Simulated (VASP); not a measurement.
Crystal: Si3Sn2.

```
CELL_PARAMETERS angstrom
4.42120 0.00000 0.00000
-2.21060 3.82887 0.00000
0.00000 0.00000 5.48381
ATOMIC_POSITIONS crystal
Si 0.66667 0.33333 0.24227
Si 0.66667 0.33333 0.75773
Si 0.00000 0.00000 0.50000
Sn 0.00000 0.00000 0.00000
Sn 0.33333 0.66667 0.50000
```

The cell was generated, and may not be a known phase.

| Item | Value |
| --- | --- |
| Program | VASP 6.6.1 |
| Task | relaxation of cell and atoms |
| Functional | PBE |
| Potentials or basis | VASP PAW PBE potentials, release 64 (Si, Sn_d) |
| Cutoff | 500 eV |
| k mesh | 4 × 4 × 3 |
| Occupations | gaussian, width 0.2 eV |
| Spin | no spin polarisation |

At the start: pressure 15.0 GPa; volume 18.57 Å³/atom.

Question: Where does the relaxation end?

Answer: Over 10 steps the energy falls by 200.9 meV/atom and the volume is 21.87 Å³/atom (+17.8 %); space group P-6m2 (No. 187, to 0.1 Å) before and after.

Step by step:
```csv
step,energy change (eV),largest force (eV/Å),pressure (GPa),volume (Å³)
1,0.0000,0.3017,15.02,92.83
2,-0.8810,0.1744,-3.18,118.01
3,-0.9354,0.1015,-0.49,111.89
4,-0.9358,0.1105,-0.73,112.39
5,-0.9689,0.2519,-0.46,111.24
6,-0.9741,0.2830,-0.28,110.67
7,-0.9822,0.2446,0.12,109.81
8,-0.9881,0.1747,0.98,108.18
9,-0.9935,0.1459,0.82,108.47
10,-1.0043,0.0597,0.40,109.34
```

Final structure:
```xyz
5
Lattice="4.8253 0.0000 0.0000 -2.4127 4.1789 0.0000 0.0000 0.0000 5.4226" Properties=species:S:1:pos:R:3 pbc="T T T"
Si    2.4127    1.3930    1.4000
Si    2.4127    1.3930    4.0226
Si    0.0000    0.0000    2.7113
Sn    0.0000    0.0000    0.0000
Sn    0.0000    2.7859    2.7113
```

Caveat: the k points lie up to 0.39 Å⁻¹ apart in the final cell, too coarse for converged energies and pressures of a metal; the volume moved by over 15 % at a fixed basis, so the end points are rough; the relaxation stopped at a loose force limit of 0.08 eV/Å, so its end isn't a converged minimum.

Timing: the PBE cell relaxation behind this (5 atoms in its input) needed 1.9 min (wall time) on one MPI rank of Intel Xeon 8481C. Command: `mpirun -np 1 vasp_std > vasp.out`. The host was shared, so the time is rough.
